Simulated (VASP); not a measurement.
# Mg2GeN3 (C2/m) in VASP: single point with PBE

Aim: the single point of Mg2GeN3 with PBE.

Everything below comes from runs of VASP 6.6.1. Logs are shortened: lines on timing, memory, paths and dates and some standing lists are left out, and cuts for length are marked.

## (1) The cell of the first run

It takes space group C2/m (No. 12, monoclinic). The conventional cell has a = 4.783 Å, b = 9.968 Å, c = 3.031 Å, α = 90.00°, β = 90.21°, γ = 90.00°. Within 3.4 Å of Mg (site symmetry 2) lie 6 N at 2.12 to 2.21 Å and 3 Ge at 2.88 to 3.38 Å and 5 Mg at 2.98 to 3.21 Å. Ge (site symmetry 2/m) has 12 N at 2.83 to 3.15 Å and 6 Mg at 2.88 to 3.38 Å and 2 Ge at 3.03 Å within 3.7 Å. Within 2.8 Å of N (site symmetry -1) lie 4 Mg at 2.12 to 2.13 Å and 4 N at 2.39 to 2.76 Å. N (site symmetry 2/m) has 4 Mg at 2.21 Å and 4 N at 2.76 Å and 4 Ge at 2.83 to 2.84 Å within 2.9 Å.

The cell was generated, and may not be a known phase.

## (2) Single point, PBE

File INCAR:

```
SYSTEM = Mg2GeN3
PREC = Accurate ; ENCUT = 600
EDIFF = 1E-6 ; ISMEAR = 0
SIGMA = 0.2 ; LREAL = .False.
LASPH = .True. ; NELM = 120
ALGO = Normal ; ISIF = 2
LWAVE = .False. ; LCHARG = .True.
GGA = PE ; LELF = .True.
LVHAR = .True. ; NBANDS = 26
GGA_COMPAT = .False.
```

File KPOINTS:

```
Automatic mesh
0
Gamma
  4 4 5
  0 0 0
```

File POSCAR:

```
Mg2GeN3
1.0
    2.3915158893     -4.9839069713      0.0191155537
    2.3915158893      4.9839069713      0.0191155537
   -0.0355114481      0.0000000000      3.0306421673
Mg Ge N
2 1 3
Direct
    0.6610038891      0.3389961109      0.0000000000
    0.3389961109      0.6610038891      0.0000000000
    0.0000000000      0.0000000000      0.0000000000
    0.0000000000      0.5000000000      0.5000000000
    0.5000000000      0.0000000000      0.5000000000
    0.5000000000      0.5000000000      0.5000000000
```

Potentials or basis: VASP PAW PBE potentials, release 64 (Mg, Ge_d, N).

The run is started by

```bash
$ cat potpaw_PBE.64/Mg/POTCAR potpaw_PBE.64/Ge_d/POTCAR potpaw_PBE.64/N/POTCAR > POTCAR
$ mpirun -np 1 vasp_std > vasp.out
```

OUTCAR:

```text
SYSTEM = Mg2GeN3
   PREC = Accurate
   ENCUT = 600
   EDIFF = 1E-6
   ISMEAR = 0
   LREAL = .False.
   LASPH = .True.
   NELM = 120
   ISIF = 2
   GGA = PE

 ion  position               nearest neighbor table
   1  0.661  0.339  0.000-   4 2.12   5 2.12   4 2.13   5 2.13   6 2.21   6 2.21   3 2.88   3 2.88
                             2 2.98   2 2.98   2 3.21
   2  0.339  0.661  0.000-   5 2.12   4 2.12   4 2.13   5 2.13   6 2.21   6 2.21   3 2.88   3 2.88
                             1 2.98   1 2.98   1 3.21
   3  0.000  0.000  0.000-   1 2.88   2 2.88   1 2.88   2 2.88
   4  0.000  0.500  0.500-   2 2.12   1 2.12   1 2.13   2 2.13
   5  0.500  0.000  0.500-   1 2.12   2 2.12   1 2.13   2 2.13
   6  0.500  0.500  0.500-   1 2.21   2 2.21   1 2.21   2 2.21

  LATTYP: Found a base centered monoclinic cell.
 ALAT       =     4.7831845681
 B/A-ratio  =     2.0839283537
 C/A-ratio  =     0.6336469290
 COS(beta)  =    -0.0037240220

  Lattice vectors:

 A1 = (   2.3915158893,  -4.9839069713,   0.0191155537)
 A2 = (   2.3915158893,   4.9839069713,   0.0191155537)
 A3 = (  -0.0355114481,   0.0000000000,   3.0306421673)

Analysis of symmetry for initial positions (statically):
=====================================================================
 Subroutine PRICEL returns:
 Original cell was already a primitive cell.

 Routine SETGRP: Setting up the symmetry group for a
 base centered monoclinic supercell.

 Subroutine GETGRP returns: Found  4 space group operations
 (whereof  4 operations were pure point group operations)
 out of a pool of  4 trial point group operations.

The static configuration has the point symmetry C_2h.

Analysis of symmetry for dynamics (positions and initial velocities):
=====================================================================
 Subroutine PRICEL returns:
 Original cell was already a primitive cell.

 Routine SETGRP: Setting up the symmetry group for a
 base centered monoclinic supercell.

 Subroutine GETGRP returns: Found  4 space group operations
 (whereof  4 operations were pure point group operations)
 out of a pool of  4 trial point group operations.

The dynamic configuration has the point symmetry C_2h.

 Subroutine INISYM returns: Found  4 space group operations
 (whereof  4 operations are pure point group operations),
 and found     1 'primitive' translations

----------------------------------------------------------------------------------------

                                     Primitive cell

  volume of cell :      72.2518

  direct lattice vectors                    reciprocal lattice vectors
     2.391515889 -4.983906971  0.019115554     0.209052834 -0.100322900  0.002449570
     2.391515889  4.983906971  0.019115554     0.209052834  0.100322900  0.002449570
    -0.035511448  0.000000000  3.030642167    -0.002637171  0.000000000  0.329932171

  length of vectors
     5.528023368  5.528023368  3.030850212     0.231891725  0.231891725  0.329942711

  position of ions in fractional coordinates (direct lattice)
     0.661003889  0.338996111  0.000000000
     0.338996111  0.661003889  0.000000000
     0.000000000  0.000000000  0.000000000
     0.000000000  0.500000000  0.500000000
     0.500000000  0.000000000  0.500000000
     0.500000000  0.500000000  0.500000000

  ion indices of the primitive-cell ions
   primitive index   ion index
                 1           1
                 2           2
                 3           3
                 4           4
                 5           5
                 6           6

----------------------------------------------------------------------------------------

 KPOINTS: Automatic mesh

Automatic generation of k-mesh.
 Grid dimensions read from file:
 generate k-points for:    4    4    5

 Generating k-lattice:

  Cartesian coordinates                     Fractional coordinates (reciprocal lattice)
     0.052263209 -0.025080725  0.000612392     0.250000000  0.000000000  0.000000000
     0.052263209  0.025080725  0.000612392     0.000000000  0.250000000  0.000000000
    -0.000527434  0.000000000  0.065986434     0.000000000  0.000000000  0.200000000

  Length of vectors
     0.057972931  0.057972931  0.065988542

  Shift w.r.t. Gamma in fractional coordinates (k-lattice)
     0.000000000  0.000000000  0.000000000

 Subroutine IBZKPT returns following result:
 ===========================================

 Found     27 irreducible k-points:

 Following reciprocal coordinates:
            Coordinates               Weight
  0.000000  0.000000  0.000000      1.000000
  0.250000  0.000000  0.000000      4.000000
  0.500000  0.000000  0.000000      2.000000
  0.250000  0.250000  0.000000      2.000000
  0.500000  0.250000  0.000000      4.000000
 -0.250000  0.250000  0.000000      2.000000
[... 16 lines left out ...]
  0.500000  0.250000  0.400000      4.000000
 -0.250000  0.250000  0.400000      4.000000
 [... further k-points ...]
   k-points           NKPTS =     27   k-points in BZ     NKDIM =     27   number of bands    NBANDS=     26
   number of dos      NEDOS =    301   number of ions     NIONS =      6
   total plane-waves  NPLWV =  55296
   dimension x,y,z NGX =    48 NGY =   48 NGZ =   24
   dimension x,y,z NGXF=    96 NGYF=   96 NGZF=   48
   ions per type =               2   1   3
   NGX,Y,Z   is equivalent  to a cutoff of  14.44, 14.44, 13.16 a.u.
   NGXF,Y,Z  is equivalent  to a cutoff of  28.87, 28.87, 26.33 a.u.
 SYSTEM =  Mg2GeN3
   PREC   = accura    normal or accurate (medium, high low for compatibility)
   ISTART =      0    job   : 0-new  1-cont  2-samecut
   ICHARG =      2    charge: 1-file 2-atom 10-const
   ISPIN  =      1    spin polarized calculation?
   LNONCOLLINEAR =      F non collinear calculations
   LSORBIT =      F    spin-orbit coupling
   LASPH  =      T    aspherical Exc in radial PAW
   ENCUT  =  600.0 eV  44.10 Ry    6.64 a.u.  11.04 11.04  6.05*2*pi/ulx,y,z
   NELM   =    120;   NELMIN=  2; NELMDL= -5     # of ELM steps
   EDIFF  = 0.1E-05   stopping-criterion for ELM
   LREAL  =      F    real-space projection
   EDIFFG = 0.1E-04   stopping-criterion for IOM
   NSW    =      0    number of steps for IOM
   IBRION =     -1    ionic relax: 0-MD 1-quasi-New 2-CG
   NFREE  =      0    steps in history (QN), initial steepest desc. (CG)
   ISIF   =      2    stress and relaxation
   ISYM   =      2    0-nonsym 1-usesym 2-fastsym
   POTIM  = 0.5000    time-step for ionic-motion
   TEBEG  =    0.0;   TEEND  =   0.0 temperature during run
   PSTRESS=    0.0 pullay stress
   NELECT =      33.0000    total number of electrons
   NUPDOWN=      -1.0000    fix difference up-down
   EMIN   =  10.00;   EMAX   =-10.00  energy-range for DOS
   EFERMI =   0.00;   METHOD = LEGACY
   ISMEAR =     0;   SIGMA  =   0.20  broadening in eV -4-tet -1-fermi 0-gaus
   EFERMI_NEDOS =   21; number of points for ismear=-14 and -15
   IALGO  =     38    algorithm
   IMIX   =      4    mixing-type and parameters
     AMIX     =   0.40;   BMIX     =  1.00
     AMIX_MAG =   1.60;   BMIX_MAG =  1.00
  volume/ion in A,a.u.               =      12.04        81.26
  Fermi-wavevector in a.u.,A,eV,Ry     =   1.260753  2.382477 21.626431  1.589498
  Thomas-Fermi vector in A             =   2.394247
   LORBIT       =      0    0 simple, 1 ext, 2 COOP (PROOUT), +10 PAW based schemes
   GGA     = PE    functional components
   LHFCALC =     F    Hartree Fock is set to
   AEXX    =    0.0000 exact exchange contribution
   IVDW    =     0    specifies the selected vdW correction
   LEPSILON=     F    determine dielectric tensor
   LRPA    =     F    only Hartree local field effects (RPA)
 non-spin polarized calculation
 Gauss-broadening in eV      SIGMA  =   0.20
  energy-cutoff  :      600.00
  volume of cell :       72.25
 maximum number of plane-waves:      2438
 NGX is ok and might be reduce to    48

 number of electron      32.9999999 magnetization

 Free energy of the ion-electron system (eV)
  ---------------------------------------------------
  ext. energy  EPLUGINS =         0.00000000
  ---------------------------------------------------
  free energy    TOTEN  =       -28.29020737 eV

  energy without entropy =      -28.23357780  energy(sigma->0) =      -28.26189258

 E-fermi :   4.2009     XC(G=0): -10.8203

 val. band max:        4.1932712740   @ k =   0.2500   0.2500   0.0000
 cond. band min:       4.2591427777   @ k =   0.5000   0.2500   0.4000
 fundamental gap:      0.0658715036
 Fermi energy:         4.2009241147

 k-point     1 :       0.0000    0.0000    0.0000
  band No.  band energies     occupation
      1     -21.0268      2.00000
      2     -21.0262      2.00000
      3     -21.0071      2.00000
      4     -20.9744      2.00000
      5     -20.9516      2.00000
      6     -10.6989      2.00000
[... 18 lines left out ...]
     25      15.3765      0.00000
     26      17.2041      0.00000

 k-point     2 :       0.2500    0.0000    0.0000
  band No.  band energies     occupation
      1     -21.0269      2.00000
      2     -21.0260      2.00000
      3     -21.0065      2.00000
      4     -20.9744      2.00000
      5     -20.9517      2.00000
      6     -10.3818      2.00000
[... 18 lines left out ...]
     25      15.5909      0.00000
     26      15.9105      0.00000

 k-point     3 :       0.5000    0.0000    0.0000
  band No.  band energies     occupation
      1     -21.0271      2.00000
      2     -21.0259      2.00000
      3     -21.0060      2.00000
      4     -20.9744      2.00000
      5     -20.9517      2.00000
      6      -9.7069      2.00000
[... 572 lines left out ...]
 k-point    23 :       0.5000    0.2500    0.4000
  band No.  band energies     occupation
      1     -21.0244      2.00000
      2     -21.0141      2.00000
      3     -20.9965      2.00000
      4     -20.9749      2.00000
      5     -20.9486      2.00000
      6      -9.2213      2.00000
[... 18 lines left out ...]
     25      14.6315      0.00000
     26      15.4257      0.00000

 k-point    24 :      -0.2500    0.2500    0.4000
  band No.  band energies     occupation
      1     -21.0243      2.00000
      2     -21.0144      2.00000
      3     -20.9965      2.00000
      4     -20.9745      2.00000
      5     -20.9488      2.00000
      6      -9.5809      2.00000
[... 18 lines left out ...]
     25      14.8891      0.00000
     26      15.6657      0.00000

 [... further k-points ...]

------------------------ aborting loop because EDIFF is reached ----------------------------------------

  FORCE on cell =-STRESS in cart. coord.  units (eV):
  Direction    XX          YY          ZZ          XY          YZ          ZX
  --------------------------------------------------------------------------------------
  -------------------------------------------------------------------------------------
  Total        0.0762520      0.0057690     -0.2161832      0.0000000      0.0000000      0.0385724
  in kB        1.6908816      0.1279279     -4.7938443      0.0000000      0.0000000      0.8553410
  external PRESSURE =      -0.9916783 kB  Pullay stress =       0.0000000 kB

 VOLUME and BASIS-vectors are now :
 -----------------------------------------------------------------------------
  energy-cutoff  :      600.00
  volume of cell :       72.25
      direct lattice vectors                 reciprocal lattice vectors
     2.391515889 -4.983906971  0.019115554     0.209052834 -0.100322900  0.002449570
     2.391515889  4.983906971  0.019115554     0.209052834  0.100322900  0.002449570
    -0.035511448  0.000000000  3.030642167    -0.002637171  0.000000000  0.329932171

 POSITION                                       TOTAL-FORCE (eV/Angst)
 -----------------------------------------------------------------------------------
      2.39152     -1.60486      0.01912        -0.000000      0.009062     -0.000000
      2.39152      1.60486      0.01912         0.000000     -0.009062     -0.000000
      0.00000      0.00000      0.00000         0.000000      0.000000      0.000000
      1.17800      2.49195      1.52488         0.000000      0.000000      0.000000
      1.17800     -2.49195      1.52488         0.000000      0.000000      0.000000
      2.37376      0.00000      1.53444         0.000000      0.000000      0.000000
 -----------------------------------------------------------------------------------
    total drift:                                0.000000      0.000000     -0.000000

  FREE ENERGIE OF THE ION-ELECTRON SYSTEM (eV)
  ---------------------------------------------------
  free  energy   TOTEN  =       -28.2902073654 eV

  energy  without entropy=      -28.2335778010  energy(sigma->0) =      -28.26189258
```

Run time: 39 s. Hardware: 1 thread of Intel Xeon 8481C, shared host; peak memory 0.26 GiB.

What came out:

- Free energy: -28.2902 eV
- Pressure: -0.1 GPa
- Largest force: 0.009 eV/Å
- Band gap on the k mesh: zero (an odd number of electrons rules out a gap without spin polarisation)

Forces on the atoms (eV/Å):
```
Mg   0.000  0.009  0.000
Mg   0.000 -0.009  0.000
Ge   0.000  0.000  0.000
N    0.000  0.000  0.000
N    0.000  0.000  0.000
N    0.000  0.000  0.000
```

Stress tensor (GPa, compression positive):
```
 0.17  0.00  0.09
 0.00  0.01  0.00
 0.09  0.00 -0.48
```

Levels at points of the mesh, in eV from the Fermi level:
```
           k point  band 14  band 15  band 16  band 17  band 18  band 19  band 20  band 21
(0.00, 0.00, 0.00)    -0.20     0.16     0.28     0.31     2.28     2.84     4.30     5.87
(0.50, 0.00, 0.00)    -0.66    -0.52    -0.18    -0.13     0.35     0.44     2.43     5.95
(0.50, 0.50, 0.00)    -1.11    -1.05    -0.43     0.15     0.26     2.33     4.01     6.32
```

Caveat: the k points lie up to 0.41 Å⁻¹ apart, too coarse for converged energies and pressures of a metal; an odd number of electrons without spin polarisation forces a metal; a magnetic or distorted state may lie lower.

The gap in the log of VASP goes by the Fermi energy; the results here count the filled bands.